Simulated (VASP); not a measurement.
# WS2 in VASP: further runs, part 2 of 2

VASP 6.6.1. The steps go on from the part before.

## 4. Relaxation of the atoms, PBEsol (strain along c alone, the other axes held: +6.0 %)

File INCAR:

```
PREC = Accurate ; ENCUT = 520
EDIFF = 1E-6 ; ISMEAR = 0
SIGMA = 0.02 ; LREAL = F
LASPH = T ; NELM = 100
ALGO = Normal ; ISIF = 2
LWAVE = F ; LCHARG = F
GGA = PS ; IBRION = 2
NSW = 60 ; EDIFFG = -0.008
KPAR = 4
```

File KPOINTS:

```
regular mesh
0
Gamma
  12 12 2
```

File POSCAR:

```
WS2
1.0
    3.1460836903      0.0000000000      0.0000000000
   -1.5730418452      2.7245883983      0.0000000000
    0.0000000000      0.0000000000     13.4668824819
W S
2 4
Direct
    0.3333333333      0.6666666667      0.2500000000
    0.6666666667      0.3333333333      0.7500000000
    0.3333333333      0.6666666667      0.6313308974
    0.6666666667      0.3333333333      0.1313308974
    0.3333333333      0.6666666667      0.8686691026
    0.6666666667      0.3333333333      0.3686691026
```

Potentials or basis: VASP PAW PBE potentials, release 64 (W_sv, S).

Run with:

```bash
> cat potpaw_PBE.64/W_sv/POTCAR potpaw_PBE.64/S/POTCAR > POTCAR
> mpirun -np 4 vasp_std > vasp.out
```

OUTCAR:

```text
PREC = Accurate
   ENCUT = 520
   EDIFF = 1E-6
   ISMEAR = 0
   LREAL = F
   LASPH = T
   NELM = 100
   ISIF = 2
   GGA = PS
   IBRION = 2
   NSW = 60
   EDIFFG = -0.008

 ion  position               nearest neighbor table
   1  0.333  0.667  0.250-   4 2.42   6 2.42   4 2.42   6 2.42   4 2.42   6 2.42
   2  0.667  0.333  0.750-   3 2.42   5 2.42   3 2.42   5 2.42   3 2.42   5 2.42
   3  0.333  0.667  0.631-   2 2.42   2 2.42   2 2.42
   4  0.667  0.333  0.131-   1 2.42   1 2.42   1 2.42
   5  0.333  0.667  0.869-   2 2.42   2 2.42   2 2.42
   6  0.667  0.333  0.369-   1 2.42   1 2.42   1 2.42

  LATTYP: Found a hexagonal cell.
 ALAT       =     3.1460836903
 C/A-ratio  =     4.2805226458

  Lattice vectors:

 A1 = (   3.1460836903,   0.0000000000,   0.0000000000)
 A2 = (  -1.5730418452,   2.7245883983,   0.0000000000)
 A3 = (   0.0000000000,   0.0000000000,  13.4668824819)

Analysis of symmetry for initial positions (statically):
=====================================================================
 Subroutine PRICEL returns:
 Original cell was already a primitive cell.

 Routine SETGRP: Setting up the symmetry group for a
 hexagonal supercell.

 Subroutine GETGRP returns: Found 24 space group operations
 (whereof 12 operations were pure point group operations)
 out of a pool of 24 trial point group operations.

The static configuration has the point symmetry D_3d.
 The point group associated with its full space group is D_6h.

Analysis of symmetry for dynamics (positions and initial velocities):
=====================================================================
 Subroutine PRICEL returns:
 Original cell was already a primitive cell.

 Routine SETGRP: Setting up the symmetry group for a
 hexagonal supercell.

 Subroutine GETGRP returns: Found 24 space group operations
 (whereof 12 operations were pure point group operations)
 out of a pool of 24 trial point group operations.

The dynamic configuration has the point symmetry D_3d.
 The point group associated with its full space group is D_6h.

 Subroutine INISYM returns: Found 24 space group operations
 (whereof 12 operations are pure point group operations),
 and found     1 'primitive' translations

----------------------------------------------------------------------------------------

                                     Primitive cell

  volume of cell :     115.4352

  direct lattice vectors                    reciprocal lattice vectors
     3.146083690  0.000000000  0.000000000     0.317855499  0.183513958  0.000000000
    -1.573041845  2.724588398  0.000000000     0.000000000  0.367027915  0.000000000
     0.000000000  0.000000000 13.466882482     0.000000000  0.000000000  0.074256236

  length of vectors
     3.146083690  3.146083690 13.466882482     0.367027915  0.367027915  0.074256236

  position of ions in fractional coordinates (direct lattice)
     0.333333333  0.666666667  0.250000000
     0.666666667  0.333333333  0.750000000
[... 43 lines left out ...]
  0.083333  0.000000  0.000000      6.000000
  0.166667  0.000000  0.000000      6.000000
  0.250000  0.000000  0.000000      6.000000
  0.333333  0.000000  0.000000      6.000000
  0.416667 -0.000000  0.000000      6.000000
[... 16 lines left out ...]
  0.250000  0.000000  0.500000      6.000000
  0.333333  0.000000  0.500000      6.000000
 [... further k-points ...]
   k-points           NKPTS =     38   k-points in BZ     NKDIM =     38   number of bands    NBANDS=     31
   number of dos      NEDOS =    301   number of ions     NIONS =      6
   total plane-waves  NPLWV =  57600
   dimension x,y,z NGX =    24 NGY =   24 NGZ =  100
   dimension x,y,z NGXF=    48 NGYF=   48 NGZF=  200
   ions per type =               2   4
   NGX,Y,Z   is equivalent  to a cutoff of  12.68, 12.68, 12.34 a.u.
   NGXF,Y,Z  is equivalent  to a cutoff of  25.36, 25.36, 24.69 a.u.
 SYSTEM =  unknown system
   PREC   = accura    normal or accurate (medium, high low for compatibility)
   ISTART =      0    job   : 0-new  1-cont  2-samecut
   ICHARG =      2    charge: 1-file 2-atom 10-const
   ISPIN  =      1    spin polarized calculation?
   LNONCOLLINEAR =      F non collinear calculations
   LSORBIT =      F    spin-orbit coupling
   LASPH  =      T    aspherical Exc in radial PAW
   ENCUT  =  520.0 eV  38.22 Ry    6.18 a.u.   5.85  5.85 25.04*2*pi/ulx,y,z
   NELM   =    100;   NELMIN=  2; NELMDL= -5     # of ELM steps
   EDIFF  = 0.1E-05   stopping-criterion for ELM
   LREAL  =      F    real-space projection
   EDIFFG = -.8E-02   stopping-criterion for IOM
   NSW    =     60    number of steps for IOM
   IBRION =      2    ionic relax: 0-MD 1-quasi-New 2-CG
   NFREE  =      1    steps in history (QN), initial steepest desc. (CG)
   ISIF   =      2    stress and relaxation
   ISYM   =      2    0-nonsym 1-usesym 2-fastsym
   POTIM  = 0.5000    time-step for ionic-motion
   TEBEG  =    0.0;   TEEND  =   0.0 temperature during run
   PSTRESS=    0.0 pullay stress
   NELECT =      52.0000    total number of electrons
   NUPDOWN=      -1.0000    fix difference up-down
   EMIN   =  10.00;   EMAX   =-10.00  energy-range for DOS
   EFERMI =   0.00;   METHOD = LEGACY
   ISMEAR =     0;   SIGMA  =   0.02  broadening in eV -4-tet -1-fermi 0-gaus
   EFERMI_NEDOS =   21; number of points for ismear=-14 and -15
   IALGO  =     38    algorithm
   IMIX   =      4    mixing-type and parameters
     AMIX     =   0.40;   BMIX     =  1.00
     AMIX_MAG =   1.60;   BMIX_MAG =  1.00
  volume/ion in A,a.u.               =      19.24       129.83
  Fermi-wavevector in a.u.,A,eV,Ry     =   1.254960  2.371530 21.428148  1.574924
  Thomas-Fermi vector in A             =   2.388740
   LORBIT       =      0    0 simple, 1 ext, 2 COOP (PROOUT), +10 PAW based schemes
   GGA     = PS    functional components
   LHFCALC =     F    Hartree Fock is set to
   AEXX    =    0.0000 exact exchange contribution
   IVDW    =     0    specifies the selected vdW correction
   LEPSILON=     F    determine dielectric tensor
   LRPA    =     F    only Hartree local field effects (RPA)
 conjugate gradient relaxation of ions
 non-spin polarized calculation
 Gauss-broadening in eV      SIGMA  =   0.02
  energy-cutoff  :      520.00
  volume of cell :      115.44
 maximum number of plane-waves:      3130
 NGX is ok and might be reduce to    24
   NGX = 11   NGY = 11   NGZ = 51

--------------------------------------- Ionic step        1  -------------------------------------------

 number of electron      51.9999994 magnetization

 Free energy of the ion-electron system (eV)
  ---------------------------------------------------
  ext. energy  EPLUGINS =         0.00000000
  ---------------------------------------------------
  free energy    TOTEN  =       -50.50839417 eV

  energy without entropy =      -50.50839417  energy(sigma->0) =      -50.50839417

------------------------ aborting loop because EDIFF is reached ----------------------------------------

  FORCE on cell =-STRESS in cart. coord.  units (eV):
  Direction    XX          YY          ZZ          XY          YZ          ZX
  --------------------------------------------------------------------------------------
  -------------------------------------------------------------------------------------
  Total       -1.3299913     -1.3299913     -3.9897096      0.0000000     -0.0000000     -0.0000000
  in kB      -18.4595518    -18.4595518    -55.3749858      0.0000000     -0.0000000     -0.0000000
  external PRESSURE =     -30.7646965 kB  Pullay stress =       0.0000000 kB
[... 67 lines left out ...]
--------------------------------------- Ionic step        3  -------------------------------------------

 number of electron      51.9999996 magnetization

 Free energy of the ion-electron system (eV)
  ---------------------------------------------------
  ext. energy  EPLUGINS =         0.00000000
  ---------------------------------------------------
  free energy    TOTEN  =       -50.54156766 eV

  energy without entropy =      -50.54156766  energy(sigma->0) =      -50.54156766

 E-fermi :   6.2013     XC(G=0): -10.4992

 val. band max:        6.0678691435   @ k =   0.0000   0.0000   0.0000
 cond. band min:       7.4708455279   @ k =   0.1667   0.1667   0.0000
 fundamental gap:      1.4029763844
 Fermi energy:         6.2012767635

 k-point     1 :       0.0000    0.0000    0.0000
  band No.  band energies     occupation
      1     -68.1535      2.00000
      2     -68.1535      2.00000
      3     -32.4305      2.00000
      4     -32.4305      2.00000
      5     -32.2359      2.00000
      6     -32.2359      2.00000
[... 805 lines left out ...]
     30       8.4193      0.00000
     31       9.5418      0.00000

 [... further k-points ...]

------------------------ aborting loop because EDIFF is reached ----------------------------------------

  FORCE on cell =-STRESS in cart. coord.  units (eV):
  Direction    XX          YY          ZZ          XY          YZ          ZX
  --------------------------------------------------------------------------------------
  -------------------------------------------------------------------------------------
  Total       -0.0373406     -0.0373406     -0.3552588      0.0000000     -0.0000000      0.0000000
  in kB       -0.5182664     -0.5182664     -4.9307978      0.0000000     -0.0000000      0.0000000
  external PRESSURE =      -1.9891102 kB  Pullay stress =       0.0000000 kB
[... 21 lines left out ...]
  FREE ENERGIE OF THE ION-ELECTRON SYSTEM (eV)
  ---------------------------------------------------
  free  energy   TOTEN  =       -50.5415676596 eV

  energy  without entropy=      -50.5415676596  energy(sigma->0) =      -50.54156766

 reached required accuracy - stopping structural energy minimisation
```

Wall time 2.1 min (4 MPI ranks of Oxide Virtual Turin-like, shared host); peak memory 0.28 GiB.

Results:

* Free energy: -50.5416 eV
* Energy gained by relaxing: 5.5 meV/atom
* Ionic steps: 3
* Pressure after relaxing: -0.2 GPa
* Band gap on the k mesh: 1.40 eV (least direct gap 1.90 eV)

The path:
```tsv
step	energy change (eV)	largest force (eV/Å)	pressure (GPa)
1	0.0000	0.5647	-3.08
2	-0.0330	0.0358	-0.38
3	-0.0332	0.0012	-0.20
```

Final structure:
```
CELL_PARAMETERS angstrom
3.14608 0.00000 0.00000
-1.57304 2.72459 0.00000
0.00000 0.00000 13.46688
ATOMIC_POSITIONS crystal
W 0.33333 0.66667 0.25000
W 0.66667 0.33333 0.75000
S 0.33333 0.66667 0.63349
S 0.66667 0.33333 0.13349
S 0.33333 0.66667 0.86651
S 0.66667 0.33333 0.36651
```

Levels at points of the mesh, in eV from the valence-band top:
```csv
k point,band 24,band 25,band 26,band 27,band 28,band 29
"(0.00, 0.00, 0.00)",-1.83,-0.83,0.00,2.67,2.67,2.68
"(0.50, 0.00, 0.00)",-1.47,-1.32,-1.26,2.69,2.70,3.01
"(0.00, 0.00, 0.50)",-1.87,-0.30,-0.30,2.67,2.67,2.67
"(0.50, 0.00, 0.50)",-1.50,-1.29,-1.29,2.70,2.70,3.11
```

Caveat: the cell differs from its parent crystal (strain along c alone, the other axes held: +6.0 %); the PAW data sets were made with another functional, which shifts forces and pressure a little; spin-orbit coupling is left out, which moves the levels of the heavy elements; this functional lacks dispersion, which binds layers or chains, so the pressure and a relaxed spacing across them are unreliable. A k mesh can miss the band edges.

## 5. Single point, PBEsol (uniaxial strain along a: +2.0 %, then relaxed in part)

File INCAR:

```
SYSTEM = WS2
PREC = Accurate
ENCUT = 500
EDIFF = 1E-6
ISMEAR = 0
SIGMA = 0.02
LREAL = .FALSE.
LASPH = .TRUE.
NELM = 120
ALGO = Normal
ISIF = 2
LWAVE = .FALSE.
LCHARG = .FALSE.
GGA = PS
NBANDS = 35
GGA_COMPAT = .FALSE.
```

File KPOINTS:

```
Automatic mesh
0
G
  12 12 2
  0 0 0
```

File POSCAR:

```
WS2
1.0
    3.2090054409     -0.0005795163      0.0000000000
   -1.6049922954      2.7129103314      0.0000000000
    0.0000000000      0.0000000000     12.6571596243
W S
2 4
Direct
    0.3335325847      0.6671033217      0.2500000000
    0.6664674153      0.3328966783      0.7500000000
    0.3316522116      0.6631925186      0.6268583329
    0.6683477884      0.3368074814      0.1268583329
    0.3316522116      0.6631925186      0.8731416671
    0.6683477884      0.3368074814      0.3731416671
```

Potentials or basis: VASP PAW PBE potentials, release 64 (W_sv, S).

Run with:

```bash
> cat potpaw_PBE.64/W_sv/POTCAR potpaw_PBE.64/S/POTCAR > POTCAR
> mpirun -np 1 vasp_std > vasp.out
```

OUTCAR:

```text
SYSTEM = WS2
   PREC = Accurate
   ENCUT = 500
   EDIFF = 1E-6
   ISMEAR = 0
   LREAL = .FALSE.
   LASPH = .TRUE.
   NELM = 120
   ISIF = 2
   GGA = PS

 ion  position               nearest neighbor table
   1  0.334  0.667  0.250-   4 2.39   6 2.39   4 2.41   6 2.41   4 2.41   6 2.41
   2  0.666  0.333  0.750-   3 2.39   5 2.39   3 2.41   5 2.41   3 2.41   5 2.41
   3  0.332  0.663  0.627-   2 2.39   2 2.41   2 2.41
   4  0.668  0.337  0.127-   1 2.39   1 2.41   1 2.41
   5  0.332  0.663  0.873-   2 2.39   2 2.41   2 2.41
   6  0.668  0.337  0.373-   1 2.39   1 2.41   1 2.41

[... 1125 lines left out ...]
  -------------------------------------------------------------------------------------
  Total       -2.8769266      0.0886767      0.0869285      0.0234728      0.0000000      0.0000000
  in kB      -41.8353704      1.2895088      1.2640877      0.3413335      0.0000000      0.0000000
  external PRESSURE =     -13.0939246 kB  Pullay stress =       0.0000000 kB

 VOLUME and BASIS-vectors are now :
 -----------------------------------------------------------------------------
  energy-cutoff  :      500.00
  volume of cell :      110.18
      direct lattice vectors                 reciprocal lattice vectors
     3.209005441 -0.000579516  0.000000000     0.311656328  0.184379852  0.000000000
    -1.604992295  2.712910331  0.000000000     0.000066574  0.368647220  0.000000000
     0.000000000  0.000000000 12.657159624     0.000000000  0.000000000  0.079006667

 POSITION                                       TOTAL-FORCE (eV/Angst)
 -----------------------------------------------------------------------------------
     -0.00039      1.80960      3.16429        -0.000160     -0.001284      0.000000
      1.60440      0.90273      9.49287         0.000160      0.001284      0.000000
     -0.00015      1.79899      7.93425        -0.000092     -0.000639     -0.019098
      1.60416      0.91334      1.60567         0.000092      0.000639     -0.019098
     -0.00015      1.79899     11.05149        -0.000092     -0.000639      0.019098
      1.60416      0.91334      4.72291         0.000092      0.000639      0.019098
 -----------------------------------------------------------------------------------
    total drift:                                0.000000      0.000000     -0.000000

  FREE ENERGIE OF THE ION-ELECTRON SYSTEM (eV)
  ---------------------------------------------------
  free  energy   TOTEN  =       -50.5247592612 eV

  energy  without entropy=      -50.5247592612  energy(sigma->0) =      -50.52475926
```

OSZICAR:

```text
N       E                     dE             d eps       ncg     rms          rms(c)
DAV:   1     0.497937410184E+03    0.49794E+03   -0.27813E+04 11368   0.143E+03
DAV:   2    -0.214948167308E+02   -0.51943E+03   -0.50142E+03 12140   0.400E+02
DAV:   3    -0.523893608004E+02   -0.30895E+02   -0.30407E+02 12796   0.938E+01
DAV:   4    -0.531309246906E+02   -0.74156E+00   -0.73807E+00 12682   0.152E+01
DAV:   5    -0.531467762358E+02   -0.15852E-01   -0.15836E-01 12498   0.233E+00    0.389E+01
DAV:   6    -0.508987849020E+02    0.22480E+01   -0.75819E+00 11955   0.185E+01    0.162E+01
DAV:   7    -0.506614328515E+02    0.23735E+00   -0.23789E+00 11363   0.787E+00    0.646E+00
DAV:   8    -0.505266906004E+02    0.13474E+00   -0.37081E-01 11899   0.413E+00    0.198E+00
DAV:   9    -0.505272896731E+02   -0.59907E-03   -0.46306E-02 12938   0.109E+00    0.107E+00
DAV:  10    -0.505252375304E+02    0.20521E-02   -0.23226E-02 12195   0.980E-01    0.416E-01
DAV:  11    -0.505247599771E+02    0.47755E-03   -0.40890E-03 11199   0.389E-01    0.180E-01
DAV:  12    -0.505247395388E+02    0.20438E-04   -0.16947E-04 11540   0.785E-02    0.600E-02
DAV:  13    -0.505247564503E+02   -0.16912E-04   -0.21536E-05 12123   0.268E-02    0.449E-02
DAV:  14    -0.505247598458E+02   -0.33955E-05   -0.16655E-05 10591   0.231E-02    0.255E-02
DAV:  15    -0.505247592612E+02    0.58464E-06   -0.30778E-06  9569   0.122E-02
   1 F= -.50524759E+02 E0= -.50524759E+02  d E =-.112694E-36
```

Run time: 9.4 min. Hardware: 1 thread of Oxide Virtual Turin-like, shared host; peak memory 0.48 GiB.

Results:

- Free energy: -50.5248 eV
- Pressure: -1.3 GPa
- Largest force: 0.019 eV/Å
- Band gap on the k mesh: 1.09 eV (least direct gap 1.76 eV)

Forces in eV/Å, atoms in the order of the input:
```
W    0.000 -0.001  0.000
W    0.000  0.001  0.000
S    0.000 -0.001 -0.019
S    0.000  0.001 -0.019
S    0.000 -0.001  0.019
S    0.000  0.001  0.019
```

Stress tensor (GPa, compression positive):
```
-4.18  0.03  0.00
 0.03  0.13  0.00
 0.00  0.00  0.13
```

Caveat: the cell differs from its parent crystal (uniaxial strain along a: +2.0 %, then relaxed in part); the PAW data sets were made with another functional, which shifts forces and pressure a little; spin-orbit coupling is left out, which moves the levels of the heavy elements. A k mesh can miss the band edges.

## 6. The runs side by side

| task | cell | cutoff (eV) | gap on the mesh (eV) | pressure (GPa) | largest force (eV/Å) |
| --- | --- | --- | --- | --- | --- |
| relaxation of the atoms | atoms relaxed from a = 3.146, b = 3.146, c = 11.942 Å, angles 90.0, 90.0, 120.0°, 6 atoms, atomic positions A | 520 | 0.78 | 1.3 | - |
| single point | a = 3.272, b = 3.158, c = 12.620 Å, angles 90.0, 90.0, 121.2°, 6 atoms, atomic positions B | 500 | 1.06 | -2.5 | 0.02 |
| relaxation of the atoms | atoms relaxed from a = 3.146, b = 3.146, c = 13.467 Å, angles 90.0, 90.0, 120.0°, 6 atoms, atomic positions C | 520 | 1.40 | -0.2 | - |
| single point | a = 3.209, b = 3.152, c = 12.657 Å, angles 90.0, 90.0, 120.6°, 6 atoms, atomic positions D | 500 | 1.09 | -1.3 | 0.02 |

Alike in all rows: level PBEsol; potentials or basis VASP PAW PBE potentials, release 64 (W_sv, S); no spin polarisation; k mesh 12 × 12 × 2; smearing gaussian 0.02 eV.

Caveats: the PAW data sets were made with another functional, which shifts forces and pressure a little; spin-orbit coupling is left out, which moves the levels of the heavy elements; this functional lacks dispersion, which binds layers or chains, so the pressure and a relaxed spacing across them are unreliable (at least some runs); the stress differs along the axes, from -8 to 0 GPa (at least some runs).

Absolute energies hang on the potentials; compare differences alone.
